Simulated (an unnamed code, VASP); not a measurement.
## InPN in VASP and in the unnamed code

```
CELL_PARAMETERS angstrom
4.16761 0.00000 0.00000
-2.08381 3.60926 0.00000
0.00000 0.00000 22.75560
ATOMIC_POSITIONS crystal
P 0.00000 0.00000 0.17578
P 0.33333 0.66667 0.33475
In 0.33333 0.66667 0.21317
In 0.66667 0.33333 0.36279
N 0.88889 0.22222 0.49024
N 0.88889 0.22222 0.53858
```

Alike in both runs: task single point; functional PBE; dispersion D3(BJ); k mesh 9 × 9 × 1; occupations gaussian, width 0.05 eV; no spin polarisation.

|  | VASP | unnamed code |
| --- | --- | --- |
| version | VASP 6.6.1 | unnamed code |
| potentials or method | VASP PAW PBE potentials, release 64 (P, In_d, N) | scalar-relativistic, plane waves, PAW |
| plane-wave cutoff (eV) | 520 | 420 |
| valence electrons in the cell | 46 | 46 |

```csv
,VASP,unnamed code,unnamed code less VASP
gap on the k mesh at the Fermi level (eV),none,none,-
rms of the force components (eV/Å),0.866,0.305,-0.5607
```

A gap of «none» marks a metal or a gap that the smearing closes. One of these differences is far larger than is usual between the two programs; its cause wasn't traced.

Noted on VASP's run: the standard files for N, O and F lose accuracy on very short bonds.

Run times:

|  | VASP | unnamed code |
| --- | --- | --- |
| wall time | not given | 58 s |
| run on | 1 core | 1 thread |
| processor | virtual AMD Turin | Arm Neoverse V2 |
| launch command | `mpirun -np 1 vasp_std > vasp.out` | `dft run input.yaml --threads 1 --pin off --max-ram 3072MiB --backend cpu --events-out ev --progress --plain --runs-dir out` |

Each time is that of a single run on a host shared with other jobs, which can slow it. A run may also have computed things that aren't shown. The unnamed code was a development build.
